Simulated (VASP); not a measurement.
Input of a VASP 6.6.1 run:

The input INCAR:

```
SYSTEM = SiC
PREC = Accurate
ENCUT = 600
EDIFF = 1E-6
ISMEAR = 0
SIGMA = 0.02
LREAL = .FALSE.
LASPH = .TRUE.
NELM = 120
ALGO = Normal
ISIF = 2
LWAVE = .FALSE.
LCHARG = .TRUE.
GGA = PS
LELF = .TRUE.
LVHAR = .TRUE.
NBANDS = 16
GGA_COMPAT = .FALSE.
```

KPOINTS

```
Automatic mesh
0
G
  9 9 6
  0 0 0
```

The input POSCAR:

```
SiC
1.0
    3.3923144618      0.0000000000      0.0000000000
   -1.6961572309      2.9378305015      0.0000000000
    0.0000000000      0.0000000000      5.6046503816
Si C
2 2
Direct
    0.6666666700      0.3333333300      0.8746070000
    0.3333333300      0.6666666700      0.3746070000
    0.6666666700      0.3333333300      0.5003920000
    0.3333333300      0.6666666700      0.0003920000
```

Potentials or basis: VASP PAW PBE potentials, release 64 (Si, C).

Launch:

```sh
$ cat potpaw_PBE.64/Si/POTCAR potpaw_PBE.64/C/POTCAR > POTCAR
$ mpirun -np 1 vasp_std > vasp.out
```

Task: Predict the largest force.

Result: 0.153 eV/Å.

Task: Estimate the pressure.

Result: -36.2 GPa.

Task: Estimate the band gap on the k mesh.

Result: 2.15 eV (least direct gap 2.55 eV).

Forces on the atoms (eV/Å):
```
Si   0.000  0.000  0.153
Si   0.000  0.000  0.153
C    0.000  0.000 -0.153
C    0.000  0.000 -0.153
```

Caveat: the cell differs from its parent crystal (Ge replaced by C, lengths x 0.886, strained); the cell stands under tension; the PAW data sets were made with another functional, which shifts forces and pressure a little. A k mesh can miss the band edges.

The PBEsol single point behind this (4 atoms in its input) took 47 s on one MPI rank of AMD EPYC 7R43 (Zen 3). The host was shared, so the time is rough.
